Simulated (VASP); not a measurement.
# TePb (P6_3mc) in VASP: further runs

Aim: see how the results for TePb move with the level of theory and the settings. Levels: PBE, r2SCAN. Tasks: single point.

All numbers are computed with VASP 6.6.1; they aren't measurements. Logs are shortened: lines on timing, memory, paths and dates and some standing lists are left out, and cuts for length are marked.

## 1. The cell of the first run

Symmetry: P6_3mc, No. 186, hexagonal system. The conventional cell has a = 5.585 Å, b = 5.585 Å, c = 6.686 Å, α = 90.00°, β = 90.00°, γ = 120.00°. Pb (site symmetry 3m) has 5 Te at 3.22 to 3.35 Å within 4.2 Å. Te (site symmetry 3m) has 5 Pb at 3.22 to 3.35 Å within 4.2 Å.

## 2. Single point, PBE (45.15 Å³/atom)

The input, INCAR:

```
ALGO = Normal ; EDIFF = 1E-6
ENCUT = 520 ; GGA = PE
ISIF = 2 ; ISMEAR = 0
LASPH = True ; LCHARG = False
LREAL = False ; LWAVE = False
NBANDS = 28 ; NELM = 80
PREC = Accurate ; SIGMA = 0.01
```

The input, KPOINTS:

```
k-points
0
Gamma
  6 6 4
```

The input, POSCAR:

```
TePb
1.0
    5.5847877569      0.0000000000      0.0000000000
   -2.7923938784      4.8365680722      0.0000000000
    0.0000000000      0.0000000000      6.6860789739
Pb Te
2 2
Direct
    0.3333333333      0.6666666667     -0.0620514360
    0.6666666667      0.3333333333      0.4379485640
    0.3333333333      0.6666666667      0.4370514360
    0.6666666667      0.3333333333      0.9370514360
```

Potentials or basis: VASP PAW PBE potentials, release 64 (Pb_d, Te).

Command:

```sh
cat potpaw_PBE.64/Pb_d/POTCAR potpaw_PBE.64/Te/POTCAR > POTCAR
mpirun -np 1 vasp_std > vasp.out
```

OUTCAR:

```text
EDIFF = 1E-6
   ENCUT = 520
   GGA = PE
   ISIF = 2
   ISMEAR = 0
   LASPH = True
   LREAL = False
   NELM = 80
   PREC = Accurate

 ion  position               nearest neighbor table
   1  0.333  0.667  0.938-   4 3.22   4 3.22   4 3.22   3 3.34   3 3.35
   2  0.667  0.333  0.438-   3 3.22   3 3.22   3 3.22   4 3.34   4 3.35
   3  0.333  0.667  0.437-   2 3.22   2 3.22   2 3.22   1 3.34   1 3.35
   4  0.667  0.333  0.937-   1 3.22   1 3.22   1 3.22   2 3.34   2 3.35

  LATTYP: Found a hexagonal cell.
 ALAT       =     5.5847877569
 C/A-ratio  =     1.1971948201

  Lattice vectors:

 A1 = (   5.5847877569,   0.0000000000,   0.0000000000)
 A2 = (  -2.7923938784,   4.8365680722,   0.0000000000)
 A3 = (   0.0000000000,   0.0000000000,   6.6860789739)

Analysis of symmetry for initial positions (statically):
=====================================================================
 Subroutine PRICEL returns:
 Original cell was already a primitive cell.

 Routine SETGRP: Setting up the symmetry group for a
 hexagonal supercell.

 Subroutine GETGRP returns: Found 12 space group operations
 (whereof  6 operations were pure point group operations)
 out of a pool of 24 trial point group operations.

The static configuration has the point symmetry C_3v.
 The point group associated with its full space group is C_6v.

Analysis of symmetry for dynamics (positions and initial velocities):
=====================================================================
 Subroutine PRICEL returns:
 Original cell was already a primitive cell.

 Routine SETGRP: Setting up the symmetry group for a
 hexagonal supercell.

 Subroutine GETGRP returns: Found 12 space group operations
 (whereof  6 operations were pure point group operations)
 out of a pool of 24 trial point group operations.

The dynamic configuration has the point symmetry C_3v.
 The point group associated with its full space group is C_6v.

 Subroutine INISYM returns: Found 12 space group operations
 (whereof  6 operations are pure point group operations),
 and found     1 'primitive' translations

----------------------------------------------------------------------------------------

[... 87 lines left out ...]
   LNONCOLLINEAR =      F non collinear calculations
   LSORBIT =      F    spin-orbit coupling
   LASPH  =      T    aspherical Exc in radial PAW
   ENCUT  =  520.0 eV  38.22 Ry    6.18 a.u.  10.38 10.38 12.43*2*pi/ulx,y,z
   NELM   =     80;   NELMIN=  2; NELMDL= -5     # of ELM steps
   EDIFF  = 0.1E-05   stopping-criterion for ELM
   LREAL  =      F    real-space projection
   EDIFFG = 0.1E-04   stopping-criterion for IOM
   NSW    =      0    number of steps for IOM
   IBRION =     -1    ionic relax: 0-MD 1-quasi-New 2-CG
   NFREE  =      0    steps in history (QN), initial steepest desc. (CG)
   ISIF   =      2    stress and relaxation
   ISYM   =      2    0-nonsym 1-usesym 2-fastsym
   POTIM  = 0.5000    time-step for ionic-motion
   TEBEG  =    0.0;   TEEND  =   0.0 temperature during run
   PSTRESS=    0.0 pullay stress
   NELECT =      40.0000    total number of electrons
   NUPDOWN=      -1.0000    fix difference up-down
   EMIN   =  10.00;   EMAX   =-10.00  energy-range for DOS
   EFERMI =   0.00;   METHOD = LEGACY
   ISMEAR =     0;   SIGMA  =   0.01  broadening in eV -4-tet -1-fermi 0-gaus
   EFERMI_NEDOS =   21; number of points for ismear=-14 and -15
   IALGO  =     38    algorithm
   IMIX   =      4    mixing-type and parameters
     AMIX     =   0.40;   BMIX     =  1.00
     AMIX_MAG =   1.60;   BMIX_MAG =  1.00
  volume/ion in A,a.u.               =      45.15       304.69
  Fermi-wavevector in a.u.,A,eV,Ry     =   0.990504  1.871782 13.348657  0.981099
  Thomas-Fermi vector in A             =   2.122179
   LORBIT       =      0    0 simple, 1 ext, 2 COOP (PROOUT), +10 PAW based schemes
   GGA     = PE    functional components
   LHFCALC =     F    Hartree Fock is set to
   AEXX    =    0.0000 exact exchange contribution
   IVDW    =     0    specifies the selected vdW correction
   LEPSILON=     F    determine dielectric tensor
   LRPA    =     F    only Hartree local field effects (RPA)
 non-spin polarized calculation
 Gauss-broadening in eV      SIGMA  =   0.01
  energy-cutoff  :      520.00
  volume of cell :      180.60
 maximum number of plane-waves:      4891
 NGX is ok and might be reduce to    42

 number of electron      40.0000006 magnetization

 Free energy of the ion-electron system (eV)
  ---------------------------------------------------
  ext. energy  EPLUGINS =         0.00000000
  ---------------------------------------------------
  free energy    TOTEN  =       -14.67965988 eV

  energy without entropy =      -14.67965988  energy(sigma->0) =      -14.67965988

 E-fermi :   3.1082     XC(G=0):  -7.7486

 val. band max:        3.0382167885   @ k =   0.3333   0.3333   0.5000
 cond. band min:       4.2086032691   @ k =   0.3333   0.3333   0.5000
 fundamental gap:      1.1703864807
 Fermi energy:         3.1082178722

 k-point     1 :       0.0000    0.0000    0.0000
  band No.  band energies     occupation
      1     -13.7495      2.00000
      2     -13.7241      2.00000
      3     -13.7241      2.00000
      4     -13.7235      2.00000
      5     -13.7235      2.00000
      6     -13.7169      2.00000
[... 640 lines left out ...]
     27       8.5010      0.00000
     28       8.5010      0.00000

------------------------ aborting loop because EDIFF is reached ----------------------------------------

  FORCE on cell =-STRESS in cart. coord.  units (eV):
  Direction    XX          YY          ZZ          XY          YZ          ZX
  --------------------------------------------------------------------------------------
  -------------------------------------------------------------------------------------
  Total       -0.9326844     -0.9326844     -1.0015579     -0.0000000      0.0000000      0.0000000
  in kB       -8.2742725     -8.2742725     -8.8852807     -0.0000000      0.0000000      0.0000000
  external PRESSURE =      -8.4779419 kB  Pullay stress =       0.0000000 kB

 VOLUME and BASIS-vectors are now :
 -----------------------------------------------------------------------------
  energy-cutoff  :      520.00
  volume of cell :      180.60
      direct lattice vectors                 reciprocal lattice vectors
     5.584787757  0.000000000  0.000000000     0.179057834  0.103379089  0.000000000
    -2.792393878  4.836568072  0.000000000     0.000000000  0.206758178  0.000000000
     0.000000000  0.000000000  6.686078974     0.000000000  0.000000000  0.149564491

 POSITION                                       TOTAL-FORCE (eV/Angst)
 -----------------------------------------------------------------------------------
     -0.00000      3.22438      6.27120        -0.000000     -0.000000      0.001142
      2.79239      1.61219      2.92816         0.000000      0.000000      0.001142
     -0.00000      3.22438      2.92216        -0.000000      0.000000     -0.001142
      2.79239      1.61219      6.26520        -0.000000      0.000000     -0.001142
 -----------------------------------------------------------------------------------
    total drift:                               -0.000000     -0.000000      0.000872

  FREE ENERGIE OF THE ION-ELECTRON SYSTEM (eV)
  ---------------------------------------------------
  free  energy   TOTEN  =       -14.6796598769 eV

  energy  without entropy=      -14.6796598769  energy(sigma->0) =      -14.67965988
```

stdout:

```text
POSCAR found type information on POSCAR PbTe
 POSCAR found :  2 types and       4 ions
 scaLAPACK will be used
 LDA part: xc-table for (Slater+PW92), standard interpolation
 POSCAR, INCAR and KPOINTS ok, starting setup
 FFT: planning ... GRIDC
 FFT: planning ... GRID_SOFT
 FFT: planning ... GRID
 WAVECAR not read
 entering main loop
```

It took 63 s on 1 thread of Intel Xeon Platinum 8488C (Sapphire Rapids), shared host; peak memory 0.33 GiB.

What came out:

```yaml
Free_energy: -14.6797 eV
Pressure: -0.8 GPa
Band_gap_on_the_k_mesh: 1.17 eV
```

Levels at points of the mesh, in eV from the valence-band top:
| k point | band 18 | band 19 | band 20 | band 21 | band 22 | band 23 |
| --- | --- | --- | --- | --- | --- | --- |
| (0.00, 0.00, 0.00) | -1.21 | -1.21 | -1.21 | 1.44 | 1.44 | 2.88 |
| (0.50, 0.00, 0.00) | -1.75 | -1.60 | -0.35 | 2.31 | 3.35 | 3.41 |
| (0.00, 0.00, 0.50) | -1.86 | -1.06 | -1.06 | 1.90 | 1.90 | 1.90 |
| (0.50, 0.00, 0.50) | -1.22 | -0.54 | -0.54 | 1.31 | 1.31 | 2.67 |

Caveat: the structure was generated, so it needn't be the stable form of TePb; spin-orbit coupling is left out, which moves the levels of the heavy elements. A k mesh can miss the band edges.

## 3. Single point, PBE (46.46 Å³/atom)

This run uses another cell than the first one, of 46.46 Å³/atom.

The input, INCAR:

```
SYSTEM = TePb
PREC = Accurate
ENCUT = 520
EDIFF = 1E-6
ISMEAR = 0
SIGMA = 0.01
LREAL = .FALSE.
LASPH = .TRUE.
NELM = 100
ALGO = Normal
ISIF = 2
LWAVE = .FALSE.
LCHARG = .FALSE.
GGA = PE
NBANDS = 28
```

The input, KPOINTS:

```
regular mesh
0
G
  6 6 4
  0 0 0
```

The input, POSCAR:

```
TePb
1.0
    5.6384909336      0.0000000000      0.0000000000
   -2.8192454668      4.8830763875      0.0000000000
    0.0000000000      0.0000000000      6.7503721389
Pb Te
2 2
Direct
    0.3333333333      0.6666666667     -0.0620514360
    0.6666666667      0.3333333333      0.4379485640
    0.3333333333      0.6666666667      0.4370514360
    0.6666666667      0.3333333333      0.9370514360
```

Potentials or basis: VASP PAW PBE potentials, release 64 (Pb_d, Te).

Command:

```sh
cat potpaw_PBE.64/Pb_d/POTCAR potpaw_PBE.64/Te/POTCAR > POTCAR
mpirun -np 1 vasp_std > vasp.out
```

Wall time 62 s (1 thread of Intel Xeon Platinum 8488C (Sapphire Rapids), shared host); peak memory 0.33 GiB.

It converged, with:

```
Free energy            : -14.6413 eV
Pressure               : -1.5 GPa
Band gap on the k mesh : 1.19 eV
```

Forces in eV/Å, atoms in the order of the input:
```
Pb   0.000  0.000  0.003
Pb   0.000  0.000  0.003
Te   0.000  0.000 -0.003
Te   0.000  0.000 -0.003
```

Stress tensor (GPa, compression positive):
```
-1.50  0.00  0.00
 0.00 -1.50  0.00
 0.00  0.00 -1.59
```

Levels at points of the mesh, in eV from the valence-band top:
```
           k point  band 16  band 17  band 18  band 19  band 20  band 21  band 22  band 23  band 24  band 25
(0.00, 0.00, 0.00)    -2.29    -2.29    -1.13    -1.13    -1.12     1.49     1.49     2.88     2.88     3.87
(0.50, 0.00, 0.00)    -2.81    -2.09    -1.65    -1.50    -0.32     2.29     3.28     3.38     4.00     4.60
(0.00, 0.00, 0.50)    -1.75    -1.75    -1.75    -0.99    -0.99     1.94     1.94     1.94     1.94     2.24
(0.50, 0.00, 0.50)    -2.24    -1.14    -1.14    -0.50    -0.50     1.33     1.33     2.63     2.63     3.79
```

Caveat: the structure was generated, so it needn't be the stable form of TePb; spin-orbit coupling is left out, which moves the levels of the heavy elements. A k mesh can miss the band edges.

(Part 1 of 2 ends here.)
